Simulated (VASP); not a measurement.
# Al in VASP: single point with PBE

Aim: the single point of Al with PBE.

Program: VASP 6.6.1. These are calculated values, not measurements. Logs are shortened: lines on timing, memory, paths and dates and some standing lists are left out, and cuts for length are marked.

### Step 1. The cell of the first run

The cell holds a slab with vacuum, 6 atoms: a = 2.876 Å, b = 2.876 Å, c = 29.953 Å, α = 90.00°, β = 90.00°, γ = 90.00°.

### Step 2. Single point, PBE

Contents of INCAR:

```
PREC = Accurate ; ENCUT = 400
EDIFF = 1E-6 ; ISMEAR = 1
SIGMA = 0.1 ; LREAL = False
LASPH = True ; NELM = 120
ALGO = Normal ; ISIF = 2
LWAVE = False ; LCHARG = False
LDIPOL = True ; IDIPOL = 3
DIPOL = 0.5 0.5 0.663 ; GGA = PE
NBANDS = 18 ; GGA_COMPAT = False
NELMDL = -8
```

Contents of KPOINTS:

```
Automatic mesh
0
Gamma
  12 12 1
```

Contents of POSCAR:

```
Al
1.0
    2.8758975697      0.0000000000      0.0000000000
    0.0000000000      2.8758975697      0.0000000000
    0.0000000000      0.0000000000     29.9527145783
Al
6
Direct
    0.0000000000      0.0000000000      0.4960813325
    0.5000000000      0.5000000000      0.5629859882
    0.0000000000      0.0000000000      0.6292930115
    0.5000000000      0.5000000000      0.6966709865
    0.0000000000      0.0000000000      0.7629430971
    0.5000000000      0.5000000000      0.8297804394
```

Potentials or basis: VASP PAW PBE potentials, release 64 (Al).

Command:

```sh
> cat potpaw_PBE.64/Al/POTCAR > POTCAR
> mpirun -np 1 vasp_std > vasp.out
```

OUTCAR:

```text
PREC = Accurate
   ENCUT = 400
   EDIFF = 1E-6
   ISMEAR = 1
   LREAL = False
   LASPH = True
   NELM = 120
   ISIF = 2
   GGA = PE
   NELMDL = -8

 ion  position               nearest neighbor table
   1  0.000  0.000  0.496-   2 2.86   2 2.86   2 2.86   2 2.86
   2  0.500  0.500  0.563-   3 2.84   3 2.84   3 2.84   3 2.84   1 2.86   1 2.86   1 2.86   1 2.86

   3  0.000  0.000  0.629-   2 2.84   2 2.84   2 2.84   2 2.84   4 2.87   4 2.87   4 2.87   4 2.87

   4  0.500  0.500  0.697-   5 2.84   5 2.84   5 2.84   5 2.84   3 2.87   3 2.87   3 2.87   3 2.87

   5  0.000  0.000  0.763-   4 2.84   4 2.84   4 2.84   4 2.84   6 2.85   6 2.85   6 2.85   6 2.85

   6  0.500  0.500  0.830-   5 2.85   5 2.85   5 2.85   5 2.85

  LATTYP: Found a simple tetragonal cell.
 ALAT       =     2.8758975697
 C/A-ratio  =    10.4150839355

  Lattice vectors:

 A1 = (   2.8758975697,   0.0000000000,   0.0000000000)
 A2 = (   0.0000000000,   2.8758975697,   0.0000000000)
 A3 = (   0.0000000000,   0.0000000000,  29.9527145783)

Analysis of symmetry for initial positions (statically):
=====================================================================
 Subroutine PRICEL returns:
 Original cell was already a primitive cell.

 Routine SETGRP: Setting up the symmetry group for a
 simple tetragonal supercell.

 Subroutine GETGRP returns: Found  8 space group operations
 (whereof  8 operations were pure point group operations)
 out of a pool of 16 trial point group operations.

The static configuration has the point symmetry C_4v.

Analysis of symmetry for dynamics (positions and initial velocities):
=====================================================================
 Subroutine PRICEL returns:
 Original cell was already a primitive cell.

 Routine SETGRP: Setting up the symmetry group for a
 simple tetragonal supercell.

 Subroutine GETGRP returns: Found  8 space group operations
 (whereof  8 operations were pure point group operations)
 out of a pool of 16 trial point group operations.

The dynamic configuration has the point symmetry C_4v.

 Subroutine INISYM returns: Found  8 space group operations
 (whereof  8 operations are pure point group operations),
 and found     1 'primitive' translations

----------------------------------------------------------------------------------------

                                     Primitive cell

  volume of cell :     247.7325

  direct lattice vectors                    reciprocal lattice vectors
     2.875897570  0.000000000  0.000000000     0.347717530  0.000000000  0.000000000
     0.000000000  2.875897570  0.000000000     0.000000000  0.347717530  0.000000000
     0.000000000  0.000000000 29.952714578     0.000000000  0.000000000  0.033385956

  length of vectors
     2.875897570  2.875897570 29.952714578     0.347717530  0.347717530  0.033385956

  position of ions in fractional coordinates (direct lattice)
     0.000000000  0.000000000  0.496081332
     0.500000000  0.500000000  0.562985988
     0.000000000  0.000000000  0.629293012
     0.500000000  0.500000000  0.696670987
     0.000000000  0.000000000  0.762943097
     0.500000000  0.500000000  0.829780439

  ion indices of the primitive-cell ions
   primitive index   ion index
                 1           1
                 2           2
                 3           3
                 4           4
                 5           5
                 6           6

----------------------------------------------------------------------------------------

 KPOINTS: Automatic mesh

Automatic generation of k-mesh.
 Grid dimensions read from file:
 generate k-points for:   12   12    1

 Generating k-lattice:

  Cartesian coordinates                     Fractional coordinates (reciprocal lattice)
     0.028976461  0.000000000  0.000000000     0.083333333  0.000000000  0.000000000
     0.000000000  0.028976461  0.000000000     0.000000000  0.083333333  0.000000000
     0.000000000  0.000000000  0.033385956     0.000000000  0.000000000  1.000000000

  Length of vectors
     0.028976461  0.028976461  0.033385956

  Shift w.r.t. Gamma in fractional coordinates (k-lattice)
     0.000000000  0.000000000  0.000000000

 Subroutine IBZKPT returns following result:
 ===========================================

 Found     28 irreducible k-points:

 Following reciprocal coordinates:
            Coordinates               Weight
  0.000000  0.000000  0.000000      1.000000
  0.083333  0.000000  0.000000      4.000000
  0.166667  0.000000  0.000000      4.000000
  0.250000  0.000000  0.000000      4.000000
  0.333333  0.000000  0.000000      4.000000
  0.416667  0.000000  0.000000      4.000000
[... 16 lines left out ...]
  0.333333  0.333333  0.000000      4.000000
  0.416667  0.333333  0.000000      8.000000
 [... further k-points ...]
   k-points           NKPTS =     28   k-points in BZ     NKDIM =     28   number of bands    NBANDS=     18
   number of dos      NEDOS =    301   number of ions     NIONS =      6
   total plane-waves  NPLWV =  78400
   dimension x,y,z NGX =    20 NGY =   20 NGZ =  196
   dimension x,y,z NGXF=    40 NGYF=   40 NGZF=  392
   ions per type =               6
   NGX,Y,Z   is equivalent  to a cutoff of  11.56, 11.56, 10.88 a.u.
   NGXF,Y,Z  is equivalent  to a cutoff of  23.12, 23.12, 21.76 a.u.
 SYSTEM =  unknown system
   PREC   = accura    normal or accurate (medium, high low for compatibility)
   ISTART =      0    job   : 0-new  1-cont  2-samecut
   ICHARG =      2    charge: 1-file 2-atom 10-const
   ISPIN  =      1    spin polarized calculation?
   LNONCOLLINEAR =      F non collinear calculations
   LSORBIT =      F    spin-orbit coupling
   LASPH  =      T    aspherical Exc in radial PAW
   ENCUT  =  400.0 eV  29.40 Ry    5.42 a.u.   4.69  4.69 48.85*2*pi/ulx,y,z
   NELM   =    120;   NELMIN=  2; NELMDL= -8     # of ELM steps
   EDIFF  = 0.1E-05   stopping-criterion for ELM
   LREAL  =      F    real-space projection
   EDIFFG = 0.1E-04   stopping-criterion for IOM
   NSW    =      0    number of steps for IOM
   IBRION =     -1    ionic relax: 0-MD 1-quasi-New 2-CG
   NFREE  =      0    steps in history (QN), initial steepest desc. (CG)
   ISIF   =      2    stress and relaxation
   ISYM   =      2    0-nonsym 1-usesym 2-fastsym
   POTIM  = 0.5000    time-step for ionic-motion
   TEBEG  =    0.0;   TEEND  =   0.0 temperature during run
   PSTRESS=    0.0 pullay stress
   NELECT =      18.0000    total number of electrons
   NUPDOWN=      -1.0000    fix difference up-down
   EMIN   =  10.00;   EMAX   =-10.00  energy-range for DOS
   EFERMI =   0.00;   METHOD = LEGACY
   ISMEAR =     1;   SIGMA  =   0.10  broadening in eV -4-tet -1-fermi 0-gaus
   EFERMI_NEDOS =   21; number of points for ismear=-14 and -15
   IALGO  =     38    algorithm
   IMIX   =      4    mixing-type and parameters
     AMIX     =   0.40;   BMIX     =  1.00
     AMIX_MAG =   1.60;   BMIX_MAG =  1.00
  volume/ion in A,a.u.               =      41.29       278.63
  Fermi-wavevector in a.u.,A,eV,Ry     =   0.683132  1.290932  6.349423  0.466669
  Thomas-Fermi vector in A             =   1.762407
   LORBIT       =      0    0 simple, 1 ext, 2 COOP (PROOUT), +10 PAW based schemes
   GGA     = PE    functional components
   LHFCALC =     F    Hartree Fock is set to
   AEXX    =    0.0000 exact exchange contribution
   IVDW    =     0    specifies the selected vdW correction
   LEPSILON=     F    determine dielectric tensor
   LRPA    =     F    only Hartree local field effects (RPA)
 non-spin polarized calculation
 Methfessel and Paxton  Order N= 1 SIGMA  =   0.10
  energy-cutoff  :      400.00
  volume of cell :      247.73
 maximum number of plane-waves:      4557
 NGX is ok and might be reduce to    20

 dipolmoment           0.000000      0.000000     -0.034885 electrons x Angstroem

 number of electron      18.0000000 magnetization

 dipolmoment           0.000000      0.000000      0.000039 electrons x Angstroem

 Free energy of the ion-electron system (eV)
  ---------------------------------------------------
  ext. energy  EPLUGINS =         0.00000000
  ---------------------------------------------------
  free energy    TOTEN  =       -21.50728241 eV

  energy without entropy =      -21.50801745  energy(sigma->0) =      -21.50752742

 E-fermi :   0.6979     XC(G=0):  -4.7480

 val. band max:        0.6729844443   @ k =   0.4167   0.3333   0.0000
 cond. band min:       0.7581165473   @ k =   0.3333   0.0000   0.0000
 fundamental gap:      0.0851321030
 Fermi energy:         0.6978890933

 k-point     1 :       0.0000    0.0000    0.0000
  band No.  band energies     occupation
      1     -10.2096      2.00000
      2      -9.5431      2.00000
      3      -8.4125      2.00000
      4      -6.9546      2.00000
      5      -5.1084      2.00000
      6      -2.9194      2.00000
[... 10 lines left out ...]
     17       6.8299      0.00000
     18       6.8329      0.00000

 k-point     2 :       0.0833    0.0000    0.0000
  band No.  band energies     occupation
      1     -10.0855      2.00000
      2      -9.4195      2.00000
      3      -8.2898      2.00000
      4      -6.8329      2.00000
      5      -4.9879      2.00000
      6      -2.7997      2.00000
[... 10 lines left out ...]
     17       6.3633      0.00000
     18       6.9660      0.00000

 k-point     3 :       0.1667    0.0000    0.0000
  band No.  band energies     occupation
      1      -9.7139      2.00000
      2      -9.0495      2.00000
      3      -7.9222      2.00000
      4      -6.4685      2.00000
      5      -4.6270      2.00000
      6      -2.4418      2.00000
[... 412 lines left out ...]
 k-point    23 :       0.3333    0.3333    0.0000
  band No.  band energies     occupation
      1      -6.2939      2.00000
      2      -5.6441      2.00000
      3      -4.5391      2.00000
      4      -3.1157      2.00000
      5      -1.3142      2.00000
      6      -1.1958      2.00000
[... 10 lines left out ...]
     17       4.8557      0.00000
     18       5.1085      0.00000

 k-point    24 :       0.4167    0.3333    0.0000
  band No.  band energies     occupation
      1      -5.2157      2.00000
      2      -4.5712      2.00000
      3      -3.4748      2.00000
      4      -2.4457      2.00000
      5      -2.0552      2.00000
      6      -1.8091      2.00000
[... 10 lines left out ...]
     17       3.9218      0.00000
     18       4.0361      0.00000

 [... further k-points ...]

------------------------ aborting loop because EDIFF is reached ----------------------------------------

 vacuum level on the upper side and lower side of the slab       (xc-potential included)        -0.168        -0.172

  FORCE on cell =-STRESS in cart. coord.  units (eV):
  Direction    XX          YY          ZZ          XY          YZ          ZX
  --------------------------------------------------------------------------------------
  -------------------------------------------------------------------------------------
  Total       -1.6581687     -1.6581687     -0.0819471      0.0000000      0.0000000      0.0000000
  in kB      -10.7239870    -10.7239870     -0.5299822      0.0000000      0.0000000      0.0000000
  external PRESSURE =      -7.3259854 kB  Pullay stress =       0.0000000 kB

 VOLUME and BASIS-vectors are now :
 -----------------------------------------------------------------------------
  energy-cutoff  :      400.00
  volume of cell :      247.73
      direct lattice vectors                 reciprocal lattice vectors
     2.875897570  0.000000000  0.000000000     0.347717530  0.000000000  0.000000000
     0.000000000  2.875897570  0.000000000     0.000000000  0.347717530  0.000000000
     0.000000000  0.000000000 29.952714578     0.000000000  0.000000000  0.033385956

 POSITION                                       TOTAL-FORCE (eV/Angst)
 -----------------------------------------------------------------------------------
      0.00000      0.00000     14.85898         0.000000     -0.000000      0.011906
      1.43795      1.43795     16.86296         0.000000     -0.000000     -0.006740
      0.00000      0.00000     18.84903         0.000000     -0.000000      0.001753
      1.43795      1.43795     20.86719         0.000000      0.000000     -0.005000
      0.00000      0.00000     22.85222         0.000000     -0.000000      0.004657
      1.43795      1.43795     24.85418        -0.000000     -0.000000     -0.006574
 -----------------------------------------------------------------------------------
    total drift:                               -0.000000     -0.000000      0.000023

  FREE ENERGIE OF THE ION-ELECTRON SYSTEM (eV)
  ---------------------------------------------------
  free  energy   TOTEN  =       -21.5072824118 eV

  energy  without entropy=      -21.5080174468  energy(sigma->0) =      -21.50752742

 vacuum level on the upper side and lower side of the slab         4.850         4.845
```

Run time: 4.3 min. Hardware: 1 thread of Intel Xeon (Emerald Rapids), shared host; peak memory 0.28 GiB.

Results:

| Property | Result |
| --- | --- |
| Free energy | -21.5073 eV |
| Largest force | 0.012 eV/Å |
| Band gap on the k mesh | zero (bands 9 and 10 overlap by 4.45 eV) |

Forces in eV/Å, atoms in the order of the input:
```
Al   0.000  0.000  0.012
Al   0.000  0.000 -0.007
Al   0.000  0.000  0.002
Al   0.000  0.000 -0.005
Al   0.000  0.000  0.005
Al   0.000  0.000 -0.007
```

The gap in the log of VASP goes by the Fermi energy; the results here count the filled bands.